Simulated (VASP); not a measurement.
# Si (Cmm2) in VASP: a series of runs, part 2 of 2

VASP 6.6.1.

## (3) Single point, PBE (atom 1 (Si) moved +0.338 Å along Cartesian [0 1 0])

Input file INCAR:

```
PREC = Accurate
ENCUT = 520
EDIFF = 1E-7
ISMEAR = 0
SIGMA = 0.05
LREAL = F
LASPH = T
NELM = 100
ALGO = Normal
ISIF = 2
LWAVE = F
LCHARG = F
GGA = PE
NBANDS = 26
```

Input file KPOINTS:

```
Automatic mesh
0
Gamma
  6 6 6
```

Input file POSCAR:

```
Si
1.0
    5.4697623842      0.0000000000      0.0000000000
    0.0000000000     -5.4697623842      0.0000000000
    0.0000000000      0.0000000000     -5.4697623842
Si
8
Direct
    0.5000000000     -0.0617028632      0.0000000000
    0.0000000000      0.5000000000      0.0000000000
    0.0000000000      0.0000000000      0.5000000000
    0.5000000000      0.5000000000      0.5000000000
    0.7500000000      0.7500000000      0.7500000000
    0.2500000000      0.2500000000      0.7500000000
    0.2500000000      0.7500000000      0.2500000000
    0.7500000000      0.2500000000      0.2500000000
```

Potentials or basis: VASP PAW PBE potentials, release 64 (Si).

Command:

```bash
$ cat potpaw_PBE.64/Si/POTCAR > POTCAR
$ mpirun -np 1 vasp_std > vasp.out
```

OUTCAR:

```text
PREC = Accurate
   ENCUT = 520
   EDIFF = 1E-7
   ISMEAR = 0
   LREAL = F
   LASPH = T
   NELM = 100
   ISIF = 2
   GGA = PE

 ion  position               nearest neighbor table
   1  0.500  0.938  0.000-   5 2.19   7 2.19   6 2.58   8 2.58
   2  0.000  0.500  0.000-   5 2.37   6 2.37   7 2.37   8 2.37
   3  0.000  0.000  0.500-   5 2.37   6 2.37   7 2.37   8 2.37
   4  0.500  0.500  0.500-   5 2.37   6 2.37   7 2.37   8 2.37
   5  0.750  0.750  0.750-   1 2.19   2 2.37   3 2.37   4 2.37
   6  0.250  0.250  0.750-   2 2.37   3 2.37   4 2.37   1 2.58
   7  0.250  0.750  0.250-   1 2.19   2 2.37   3 2.37   4 2.37
[... 911 lines left out ...]
  Total        1.6566127     -0.3188010      1.6566127      0.0000000      0.0000000      3.2997691
  in kB       16.2190786     -3.1212236     16.2190786      0.0000000      0.0000000     32.3064143
  external PRESSURE =       9.7723112 kB  Pullay stress =       0.0000000 kB

 VOLUME and BASIS-vectors are now :
 -----------------------------------------------------------------------------
  energy-cutoff  :      520.00
  volume of cell :      163.65
      direct lattice vectors                 reciprocal lattice vectors
     5.469762384  0.000000000  0.000000000     0.182823298  0.000000000  0.000000000
     0.000000000 -5.469762384  0.000000000     0.000000000 -0.182823298  0.000000000
     0.000000000  0.000000000 -5.469762384     0.000000000  0.000000000 -0.182823298

 POSITION                                       TOTAL-FORCE (eV/Angst)
 -----------------------------------------------------------------------------------
      2.73488     -5.13226      0.00000         0.000000     -4.085773      0.000000
      0.00000     -2.73488      0.00000         0.000000      0.290077      0.000000
      0.00000      0.00000     -2.73488         0.000000     -0.536392      0.000000
      2.73488     -2.73488     -2.73488         0.000000      0.290077      0.000000
      4.10232     -4.10232     -4.10232         1.104914      1.162874      1.104914
      1.36744     -1.36744     -4.10232         0.486968      0.858132     -0.486968
      1.36744     -4.10232     -1.36744        -1.104914      1.162874     -1.104914
      4.10232     -1.36744     -1.36744        -0.486968      0.858132      0.486968
 -----------------------------------------------------------------------------------
    total drift:                               -0.000000      0.000028      0.000000

  FREE ENERGIE OF THE ION-ELECTRON SYSTEM (eV)
  ---------------------------------------------------
  free  energy   TOTEN  =       -42.6813602769 eV

  energy  without entropy=      -42.6813541428  energy(sigma->0) =      -42.68135721
```

OSZICAR:

```text
N       E                     dE             d eps       ncg     rms          rms(c)
DAV:   1     0.704951622415E+02    0.70495E+02   -0.12065E+04  2704   0.101E+03
DAV:   2    -0.378945682674E+02   -0.10839E+03   -0.99720E+02  3494   0.151E+02
DAV:   3    -0.433076196950E+02   -0.54131E+01   -0.53325E+01  3476   0.310E+01
DAV:   4    -0.433973179675E+02   -0.89698E-01   -0.89517E-01  3412   0.509E+00
DAV:   5    -0.433993178630E+02   -0.19999E-02   -0.19985E-02  3454   0.711E-01    0.964E+00
DAV:   6    -0.428950308473E+02    0.50429E+00   -0.26729E-01  3110   0.208E+00    0.586E+00
DAV:   7    -0.426766781105E+02    0.21835E+00   -0.53827E-01  3100   0.295E+00    0.421E-01
DAV:   8    -0.426796934827E+02   -0.30154E-02   -0.39662E-02  3228   0.945E-01    0.268E-01
DAV:   9    -0.426809904953E+02   -0.12970E-02   -0.26548E-03  3390   0.250E-01    0.123E-01
DAV:  10    -0.426812451258E+02   -0.25463E-03   -0.36543E-04  3146   0.827E-02    0.550E-02
DAV:  11    -0.426813554506E+02   -0.11032E-03   -0.13537E-04  3068   0.575E-02    0.141E-02
DAV:  12    -0.426813599126E+02   -0.44621E-05   -0.60207E-06  3554   0.118E-02    0.801E-03
DAV:  13    -0.426813602347E+02   -0.32211E-06   -0.21214E-06  3066   0.682E-03    0.213E-03
DAV:  14    -0.426813602769E+02   -0.42219E-07   -0.81415E-08  2358   0.135E-03
   1 F= -.42681360E+02 E0= -.42681357E+02  d E =-.613411E-05
```

Run time: 3.8 min. Hardware: 1 thread of Oxide Virtual Turin-like, shared host; peak memory 0.29 GiB.

What came out:

- Free energy: -42.6814 eV
- Pressure: 1.0 GPa
- Largest force: 4.086 eV/Å
- Band gap on the k mesh: 0.21 eV (least direct gap 0.27 eV)

Forces on the atoms (eV/Å):
```
Si   0.000 -4.086  0.000
Si   0.000  0.290  0.000
Si   0.000 -0.536  0.000
Si   0.000  0.290  0.000
Si   1.105  1.163  1.105
Si   0.487  0.858 -0.487
Si  -1.105  1.163 -1.105
Si  -0.487  0.858  0.487
```

Stress tensor (GPa, compression positive):
```
 1.62  0.00  3.23
 0.00 -0.31  0.00
 3.23  0.00  1.62
```

Levels at points of the mesh, in eV from the valence-band top:
```tsv
k point	band 12	band 13	band 14	band 15	band 16	band 17	band 18	band 19	band 20	band 21
(0.00, 0.00, 0.00)	-3.02	-2.85	-0.62	-0.32	-0.04	0.23	0.26	0.48	0.51	0.69
(0.50, 0.00, 0.00)	-3.62	-2.13	-2.12	-1.98	-1.93	0.83	0.83	2.68	2.69	3.59
(0.00, 0.50, 0.00)	-3.58	-2.66	-2.31	-1.98	-1.63	0.64	0.94	2.79	3.06	3.64
(0.50, 0.50, 0.00)	-3.79	-1.76	-1.60	-1.45	-1.27	1.93	2.01	2.16	2.20	4.10
(0.50, 0.00, 0.50)	-3.75	-2.13	-1.67	-1.53	-1.08	1.69	2.09	2.15	2.61	4.03
(0.50, 0.50, 0.50)	-1.49	-1.44	-1.40	-1.18	-0.78	1.04	1.09	1.17	1.26	2.63
```

Caveat: the cell differs from its parent crystal (atom 1 (Si) moved +0.338 Å along Cartesian [0 1 0]); forces of over 1 eV/Å act on the atoms, so gaps and moduli don't describe the material at rest. A k mesh can miss the band edges.

## (4) Single point, PBE (atom 1 (Si) moved -0.225 Å along Cartesian [0 1 0])

Input file INCAR:

```
SYSTEM = Si
  PREC = Accurate
  ENCUT = 520
  EDIFF = 1E-6
  ISMEAR = 0
  SIGMA = 0.05
  LREAL = .FALSE.
  LASPH = .TRUE.
  NELM = 100
  ALGO = Normal
  ISIF = 2
  LWAVE = .FALSE.
  LCHARG = .TRUE.
  GGA = PE
  LELF = .TRUE.
  LVHAR = .TRUE.
  NBANDS = 26
```

Input file KPOINTS:

```
Automatic mesh
0
G
  6 6 6
  0 0 0
```

POSCAR: that of step 3 with these lines changed.

```diff
@@ -8,3 +8,3 @@
 Direct
-    0.5000000000     -0.0617028632      0.0000000000
+    0.5000000000      0.0411352421      0.0000000000
     0.0000000000      0.5000000000      0.0000000000
```

Command:

```bash
$ cat potpaw_PBE.64/Si/POTCAR > POTCAR
$ mpirun -np 1 vasp_std > vasp.out
```

Run time: 3.8 min. Hardware: 1 thread of Oxide Virtual Turin-like, shared host; peak memory 0.3 GiB.

The run converged. Its results:

- Free energy: -43.0730 eV
- Pressure: 0.4 GPa
- Largest force: 2.848 eV/Å
- Band gap on the k mesh: 0.26 eV

Forces on the atoms (eV/Å):
```
Si   0.000  2.848  0.000
Si   0.000 -0.197  0.000
Si   0.000  0.376  0.000
Si   0.000 -0.197  0.000
Si  -0.382 -0.636 -0.382
Si  -0.663 -0.779  0.663
Si   0.382 -0.636  0.382
Si   0.663 -0.779 -0.663
```

Stress tensor (GPa, compression positive):
```
 0.71  0.00 -2.06
 0.00 -0.17  0.00
-2.06  0.00  0.71
```

Levels at points of the mesh, in eV from the valence-band top:
```tsv
k point	band 13	band 14	band 15	band 16	band 17	band 18	band 19	band 20
(0.00, 0.00, 0.00)	-2.89	-0.50	-0.27	0.00	0.26	0.33	0.50	0.51
(0.50, 0.00, 0.00)	-2.10	-2.10	-2.03	-2.01	0.88	0.88	2.80	2.81
(0.00, 0.50, 0.00)	-2.46	-2.22	-2.00	-1.76	0.76	0.96	2.82	3.01
(0.50, 0.50, 0.00)	-1.69	-1.57	-1.49	-1.36	2.06	2.11	2.19	2.22
(0.50, 0.00, 0.50)	-1.93	-1.61	-1.52	-1.21	1.86	2.15	2.19	2.50
(0.50, 0.50, 0.50)	-1.42	-1.39	-1.26	-0.97	1.14	1.15	1.21	1.26
```

Caveat: the cell differs from its parent crystal (atom 1 (Si) moved -0.225 Å along Cartesian [0 1 0]); forces of over 1 eV/Å act on the atoms, so gaps and moduli don't describe the material at rest.

## (5) Single point, PBE (atom 1 (Si) moved +0.394 Å along Cartesian [0 1 0])

Input file INCAR:

```
SYSTEM = Si
PREC     = Accurate       ! precision mode
ENCUT    = 520            ! plane-wave cutoff, eV
EDIFF    = 1E-6           ! SCF threshold, eV
ISMEAR   = 0              ! smearing method
SIGMA    = 0.05           ! smearing width, eV
LREAL    = .FALSE.        ! projectors in reciprocal space
LASPH    = .TRUE.         ! aspherical terms in the spheres
NELM     = 100            ! most SCF steps
ALGO     = Normal         ! electronic algorithm
ISIF     = 2              ! what is computed and relaxed
LWAVE    = .FALSE.        ! write WAVECAR
LCHARG   = .FALSE.        ! write CHGCAR
GGA      = PE             ! functional
NBANDS   = 26             ! bands
```

KPOINTS is that of step 4.

POSCAR: that of step 4 with these lines changed.

```diff
@@ -8,3 +8,3 @@
 Direct
-    0.5000000000      0.0411352421      0.0000000000
+    0.5000000000     -0.0719958149      0.0000000000
     0.0000000000      0.5000000000      0.0000000000
```

Potentials or basis: VASP PAW PBE potentials, release 64 (Si).

Command:

```bash
$ cat potpaw_PBE.64/Si/POTCAR > POTCAR
$ mpirun -np 1 vasp_std > vasp.out
```

OUTCAR:

```text
SYSTEM = Si
   PREC = Accurate
   ENCUT = 520
   EDIFF = 1E-6
   ISMEAR = 0
   LREAL = .FALSE.
   LASPH = .TRUE.
   NELM = 100
   ISIF = 2
   GGA = PE

 ion  position               nearest neighbor table
   1  0.500  0.928  0.000-   5 2.17   7 2.17   6 2.62   8 2.62
   2  0.000  0.500  0.000-   5 2.37   6 2.37   7 2.37   8 2.37
   3  0.000  0.000  0.500-   5 2.37   6 2.37   7 2.37   8 2.37
   4  0.500  0.500  0.500-   5 2.37   6 2.37   7 2.37   8 2.37
   5  0.750  0.750  0.750-   1 2.17   2 2.37   3 2.37   4 2.37
   6  0.250  0.250  0.750-   2 2.37   3 2.37   4 2.37   1 2.62
   7  0.250  0.750  0.250-   1 2.17   2 2.37   3 2.37   4 2.37
   8  0.750  0.250  0.250-   2 2.37   3 2.37   4 2.37   1 2.62

  LATTYP: Found a simple cubic cell.
 ALAT       =     5.4697623842

  Lattice vectors:

 A1 = (   5.4697623842,   0.0000000000,   0.0000000000)
 A2 = (   0.0000000000,  -5.4697623842,   0.0000000000)
 A3 = (   0.0000000000,   0.0000000000,  -5.4697623842)

Analysis of symmetry for initial positions (statically):
=====================================================================
 Subroutine PRICEL returns:
 Original cell was already a primitive cell.

 Routine SETGRP: Setting up the symmetry group for a
 simple cubic supercell.

 Subroutine GETGRP returns: Found  4 space group operations
 (whereof  2 operations were pure point group operations)
 out of a pool of 48 trial point group operations.

The static configuration has the point symmetry C_2 .
 The point group associated with its full space group is C_2v.

Analysis of symmetry for dynamics (positions and initial velocities):
=====================================================================
 Subroutine PRICEL returns:
 Original cell was already a primitive cell.

 Routine SETGRP: Setting up the symmetry group for a
[... 142 lines left out ...]
  Thomas-Fermi vector in A             =   2.078574
   LORBIT       =      0    0 simple, 1 ext, 2 COOP (PROOUT), +10 PAW based schemes
   GGA     = PE    functional components
   LHFCALC =     F    Hartree Fock is set to
   AEXX    =    0.0000 exact exchange contribution
   IVDW    =     0    specifies the selected vdW correction
   LEPSILON=     F    determine dielectric tensor
   LRPA    =     F    only Hartree local field effects (RPA)
 non-spin polarized calculation
 Gauss-broadening in eV      SIGMA  =   0.05
  energy-cutoff  :      520.00
  volume of cell :      163.65
 maximum number of plane-waves:      4436
 NGX is ok and might be reduce to    42

 number of electron      31.9999994 magnetization

 Free energy of the ion-electron system (eV)
  ---------------------------------------------------
  ext. energy  EPLUGINS =         0.00000000
  ---------------------------------------------------
  free energy    TOTEN  =       -42.43566853 eV

  energy without entropy =      -42.43550441  energy(sigma->0) =      -42.43558647

 E-fermi :   5.9880     XC(G=0):  -9.3300

 val. band max:        5.9323919598   @ k =  -0.1667   0.0000   0.1667
 cond. band min:       6.0493102477   @ k =   0.0000   0.1667   0.0000
 fundamental gap:      0.1169182879
 Fermi energy:         5.9879941155

 k-point     1 :       0.0000    0.0000    0.0000
  band No.  band energies     occupation
      1      -6.2860      2.00000
      2      -2.7400      2.00000
      3      -2.5099      2.00000
      4      -2.1685      2.00000
      5      -2.1601      2.00000
      6      -1.9052      2.00000
[... 685 lines left out ...]
     25      10.5687      0.00000
     26      10.6443      0.00000

 [... further k-points ...]

------------------------ aborting loop because EDIFF is reached ----------------------------------------

  FORCE on cell =-STRESS in cart. coord.  units (eV):
  Direction    XX          YY          ZZ          XY          YZ          ZX
  --------------------------------------------------------------------------------------
  -------------------------------------------------------------------------------------
  Total        2.2501356     -0.4296496      2.2501356      0.0000000      0.0000000      3.9470153
  in kB       22.0299693     -4.2064873     22.0299693      0.0000000      0.0000000     38.6432826
  external PRESSURE =      13.2844838 kB  Pullay stress =       0.0000000 kB

 VOLUME and BASIS-vectors are now :
 -----------------------------------------------------------------------------
  energy-cutoff  :      520.00
  volume of cell :      163.65
      direct lattice vectors                 reciprocal lattice vectors
     5.469762384  0.000000000  0.000000000     0.182823298  0.000000000  0.000000000
     0.000000000 -5.469762384  0.000000000     0.000000000 -0.182823298  0.000000000
     0.000000000  0.000000000 -5.469762384     0.000000000  0.000000000 -0.182823298

 POSITION                                       TOTAL-FORCE (eV/Angst)
 -----------------------------------------------------------------------------------
      2.73488     -5.07596      0.00000         0.000000     -4.632512     -0.000000
      0.00000     -2.73488      0.00000         0.000000      0.335696     -0.000000
      0.00000      0.00000     -2.73488         0.000000     -0.610111     -0.000000
      2.73488     -2.73488     -2.73488         0.000000      0.335696     -0.000000
      4.10232     -4.10232     -4.10232         1.350455      1.341260      1.350455
      1.36744     -1.36744     -4.10232         0.522792      0.944356     -0.522792
      1.36744     -4.10232     -1.36744        -1.350455      1.341260     -1.350455
      4.10232     -1.36744     -1.36744        -0.522792      0.944356      0.522792
 -----------------------------------------------------------------------------------
    total drift:                               -0.000000      0.000012      0.000000

  FREE ENERGIE OF THE ION-ELECTRON SYSTEM (eV)
  ---------------------------------------------------
  free  energy   TOTEN  =       -42.4356685283 eV

  energy  without entropy=      -42.4355044128  energy(sigma->0) =      -42.43558647
```

stdout:

```text
POSCAR found type information on POSCAR Si
 POSCAR found :  1 types and       8 ions
 scaLAPACK will be used
 LDA part: xc-table for (Slater+PW92), standard interpolation
 POSCAR, INCAR and KPOINTS ok, starting setup
 FFT: planning ... GRIDC
 FFT: planning ... GRID_SOFT
 FFT: planning ... GRID
 WAVECAR not read
 entering main loop
```

Wall time 3.8 min (1 thread of Oxide Virtual Turin-like, shared host); peak memory 0.29 GiB.

Results:

```
Free energy            : -42.4357 eV
Pressure               : 1.3 GPa
Largest force          : 4.633 eV/Å
Band gap on the k mesh : 0.12 eV (least direct gap 0.30 eV)
```

Forces on the atoms (eV/Å):
```
Si   0.000 -4.633  0.000
Si   0.000  0.336  0.000
Si   0.000 -0.610  0.000
Si   0.000  0.336  0.000
Si   1.350  1.341  1.350
Si   0.523  0.944 -0.523
Si  -1.350  1.341 -1.350
Si  -0.523  0.944  0.523
```

Stress tensor (GPa, compression positive):
```
 2.20  0.00  3.86
 0.00 -0.42  0.00
 3.86  0.00  2.20
```

Caveat: the cell differs from its parent crystal (atom 1 (Si) moved +0.394 Å along Cartesian [0 1 0]); forces of over 1 eV/Å act on the atoms, so gaps and moduli don't describe the material at rest.

## (6) The runs side by side

```csv
cell,gap on the mesh (eV),pressure (GPa),largest force (eV/Å)
"as given, atomic positions A",0.02,1.7,5.11
"as given, atomic positions B",0.21,1.0,4.09
"as given, atomic positions C",0.26,0.4,2.85
"as given, atomic positions D",0.12,1.3,4.63
```

Alike in all rows: task single point; level PBE; potentials or basis VASP PAW PBE potentials, release 64 (Si); no spin polarisation; k mesh 6 × 6 × 6; cutoff (eV) 520; smearing gaussian 0.05 eV.

Caveats: forces of over 1 eV/Å act on the atoms, so gaps and moduli don't describe the material at rest.

Absolute energies hang on the potentials; compare differences alone.
